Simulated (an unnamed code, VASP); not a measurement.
Zn2SnO3 in VASP and in the unnamed code

Contents of INCAR:

```
ALGO = Normal
EDIFF = 1E-7
EDIFFG = -0.08
ENCUT = 600
GGA = PE
IBRION = 2
ISIF = 3
ISMEAR = 0
LASPH = True
LCHARG = False
LREAL = False
LWAVE = False
NELM = 100
NSW = 36
PREC = Accurate
SIGMA = 0.15
```

The input KPOINTS:

```
k-points
0
Gamma
  3 3 2
```

File POSCAR:

```
Zn2SnO3
1.0
    5.4800000000      0.0000000000      0.0000000000
   -2.7400000000      4.7458192100      0.0000000000
    0.0000000000      0.0000000000      6.1800000000
Zn Sn O
4 2 6
Direct
    0.0000000000      0.0000000000      0.5000000000
    0.6666666700      0.3333333300      0.3300000000
    0.3333333300      0.6666666700      0.6700000000
    0.0000000000      0.0000000000      0.0000000000
    0.3333333300      0.6666666700      0.1200000000
    0.6666666700      0.3333333300      0.8800000000
    0.0500000000      0.3001000000      0.2700000000
    0.6999000000      0.7499000000      0.2700000000
    0.2501000000      0.9500000000      0.2700000000
    0.7499000000      0.0500000000      0.7300000000
    0.9500000000      0.6999000000      0.7300000000
    0.3001000000      0.2501000000      0.7300000000
```

Input for the unnamed code:

```yaml
crystal:
  lattice:
    - [5.48, 0.0, 0.0]
    - [-2.74, 4.74581921, 0.0]
    - [0.0, 0.0, 6.18]
  atoms:
    - { symbol: Zn, position: [0.0, 0.0, 0.5] }
    - { symbol: Zn, position: [0.66666667, 0.33333333, 0.33] }
    - { symbol: Zn, position: [0.33333333, 0.66666667, 0.67] }
    - { symbol: Zn, position: [0.0, 0.0, 0.0] }
    - { symbol: Sn, position: [0.33333333, 0.66666667, 0.12] }
    - { symbol: Sn, position: [0.66666667, 0.33333333, 0.88] }
    - { symbol: O, position: [0.05, 0.3001, 0.27] }
    - { symbol: O, position: [0.6999, 0.7499, 0.27] }
    - { symbol: O, position: [0.2501, 0.95, 0.27] }
    - { symbol: O, position: [0.7499, 0.05, 0.73] }
    - { symbol: O, position: [0.95, 0.6999, 0.73] }
    - { symbol: O, position: [0.3001, 0.2501, 0.73] }
basis:
  ecutwfc: 420
kpoints:
  mp_grid: { grid: [3, 3, 2] }
hamiltonian:
  xc: pbe
scf:
  occupations: { method: gaussian, width: 0.15 }
  lower_state_search: "off"
output:
  forces: true
  stress: true
  eigenvalues: true
relax:
  adjacent_minimum: "off"
  f_tol: 0.08
  max_steps: 16
  cell: { stress_tol: 0.8 }
```

Alike in both runs: task relaxation of cell and atoms; functional PBE; k mesh 3 × 3 × 2; occupations gaussian, width 0.15 eV; no spin polarisation.

```csv
,VASP,unnamed code
version,VASP 6.6.1,unnamed code
potentials or method,"VASP PAW PBE potentials, release 64 (Zn, Sn_d, O)","scalar-relativistic, plane waves, PAW"
plane-wave cutoff (eV),600,420
valence electrons in the cell,112,112
```

The unnamed code gave:

```
gap on the k mesh at the Fermi level, each at its own relaxed structure (eV)  : 0.94
relaxed volume (Å³/atom)                                                      : 13.90
relaxed length of the cell vector where the two differ most in proportion (Å) : 5.538
```

Question: What did VASP give for the same quantities?

Answer: gap on the k mesh at the Fermi level, each at its own relaxed structure (eV): 0.91; relaxed volume (Å³/atom): 13.88; relaxed length of the cell vector where the two differ most in proportion (Å): 5.532.

The k mesh is coarse, so the values compare programs but aren't converged.

Time and hardware:

- unnamed code: 34 s of wall time on 1 thread of an Intel Xeon at 2.7 GHz, started by `dft run input.yaml --threads 1 --pin off --max-ram 2560MiB --backend cpu --events-out ev --progress --plain --runs-dir out`.

Each run was timed once on a host shared with other jobs, which can slow it. The unnamed code's time covers its whole relaxation, of 6 steps. The unnamed code was a development build. These times show the scale of the cost.
